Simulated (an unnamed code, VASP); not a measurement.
# Two plane-wave programs on CsBr

The input INCAR:

```
ALGO = Normal
EDIFF = 1E-6
ENCUT = 500
GGA = PE
GGA_COMPAT = F
ISIF = 2
ISMEAR = 0
LASPH = T
LCHARG = F
LREAL = F
LWAVE = F
NBANDS = 15
NELM = 120
PREC = Accurate
SIGMA = 0.02
```

File KPOINTS:

```
k-points
0
Gamma
  6 6 6
```

File POSCAR:

```
CsBr
1.0
    4.4753970287      0.0000000000      0.0000000000
    0.0000000000      4.4753970287      0.0000000000
    0.0000000000      0.0000000000      4.4753970287
Cs Br
1 1
Direct
    0.0000000000      0.0000000000      0.0000000000
    0.5000000000      0.5000000000      0.5000000000
```

Input for the unnamed code:

```yaml
crystal:
  lattice:
    - [4.4753970287, 0.0, 0.0]
    - [0.0, 4.4753970287, 0.0]
    - [0.0, 0.0, 4.4753970287]
  atoms:
    - { symbol: Cs, position: [0.0, 0.0, 0.0] }
    - { symbol: Br, position: [0.5, 0.5, 0.5] }
basis:
  ecutwfc: 420
kpoints:
  mp_grid: { grid: [6, 6, 6] }
hamiltonian:
  xc: pbe
scf:
  occupations: { method: gaussian, width: 0.02 }
output:
  forces: true
  stress: true
  eigenvalues: true
```

Alike in both runs: task single point; functional PBE; k mesh 6 × 6 × 6; occupations gaussian, width 0.02 eV; no spin polarisation.

|  | VASP | unnamed code |
| --- | --- | --- |
| version | VASP 6.6.1 | unnamed code |
| potentials or method | VASP PAW PBE potentials, release 64 (Cs_sv, Br), cutoff 500 eV | scalar-relativistic, plane waves, PAW |
| valence electrons in the cell | 16 | 16 |

```tsv
	VASP	unnamed code	unnamed code less VASP
gap on the k mesh at the Fermi level (eV)	4.04	4.05	+0.009
least direct gap on the mesh (eV)	4.08	4.09	+0.007
pressure (GPa)	-0.6	-0.6	-0.02
```

With one functional, cell and mesh, what is left measures potentials, basis and numerics.

Spin-orbit coupling is off throughout.

How long it took:

- unnamed code: 1.6 s of wall time on 1 thread of an Arm Neoverse V1, started by `dft run input.yaml --threads 1 --pin off --max-ram 2560MiB --backend cpu --events-out ev --progress --plain --runs-dir out`.

Each run was timed once on a shared host, so it is rough. A time includes anything else that the run computed. The unnamed code was a development build. These times show the scale of the cost.
